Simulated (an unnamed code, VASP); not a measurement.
## Cs4Br: VASP beside the unnamed code

INCAR

```
PREC = Accurate
ENCUT = 600
EDIFF = 1E-7
ISMEAR = -1
SIGMA = 0.15
LREAL = F
LASPH = T
NELM = 80
ALGO = Normal
ISIF = 3
LWAVE = F
LCHARG = F
GGA = PE
IBRION = 2
NSW = 80
EDIFFG = -0.001
```

File KPOINTS:

```
regular mesh
0
Gamma
  6 6 6
```

File POSCAR:

```
Cs4Br
1.0
    7.5581467883      0.0000000000      0.0000000000
    0.0000000000      7.5581467883      0.0000000000
    0.0000000000      0.0000000000      7.5581467883
Cs Br
4 1
Direct
    0.5000000000      0.0000000000      0.0000000000
    0.0000000000      0.5000000000      0.0000000000
    0.0000000000      0.0000000000      0.5000000000
    0.5000000000      0.5000000000      0.5000000000
    0.0000000000      0.0000000000      0.0000000000
```

Input for the unnamed code:

```yaml
crystal:
  lattice:
    - [7.5581467883, 0.0, 0.0]
    - [0.0, 7.5581467883, 0.0]
    - [0.0, 0.0, 7.5581467883]
  atoms:
    - { symbol: Cs, position: [0.5, 0.0, 0.0] }
    - { symbol: Cs, position: [0.0, 0.5, 0.0] }
    - { symbol: Cs, position: [0.0, 0.0, 0.5] }
    - { symbol: Cs, position: [0.5, 0.5, 0.5] }
    - { symbol: Br, position: [0.0, 0.0, 0.0] }
basis:
  ecutwfc: 420
kpoints:
  mp_grid: { grid: [6, 6, 6] }
hamiltonian:
  xc: pbe
scf:
  occupations: { method: fermi_dirac, width: 0.15 }
output:
  forces: true
  stress: true
  eigenvalues: true
relax:
  adjacent_minimum: "off"
  f_tol: 0.001
  max_steps: 60
  cell: { stress_tol: 0.01 }
```

Alike in both runs: task relaxation of cell and atoms; functional PBE; k mesh 6 × 6 × 6; occupations fermi-dirac, width 0.15 eV; no spin polarisation.

```csv
,VASP,unnamed code
version,VASP 6.6.1,unnamed code
potentials or method,"VASP PAW PBE potentials, release 64 (Cs_sv, Br)","scalar-relativistic, plane waves, PAW"
plane-wave cutoff (eV),600,420
valence electrons in the cell,43,43
```

```csv
,VASP,unnamed code,unnamed code less VASP
"gap on the k mesh at the Fermi level, each at its own relaxed structure (eV)",none,none,-
relaxed volume (Å³/atom),86.35,86.35,0.000
relaxed length of the cell vector where the two differ most in proportion (Å),7.558,7.558,0.0000
```

A gap of «none» marks a metal or a gap that the smearing closes.

Spin-orbit coupling is off throughout. Noted on VASP's run: the relaxation stopped at its first step, so nothing moved.

Time and hardware:

|  | VASP | unnamed code |
| --- | --- | --- |
| wall time | not given | 52 s |
| run on | 1 core | 1 thread |
| processor | AMD EPYC 9R45 (Zen 5) | Arm Neoverse V1 |
| launch command | `mpirun -np 1 vasp_std > vasp.out` | `dft run input.yaml --threads 1 --pin off --max-ram 2048MiB --backend cpu --events-out ev --progress --plain --runs-dir out` |

Each run was timed once on a host shared with other jobs, which can slow it. The unnamed code's time covers its whole relaxation, of 2 steps. The unnamed code was a development build. These times show the scale of the cost.
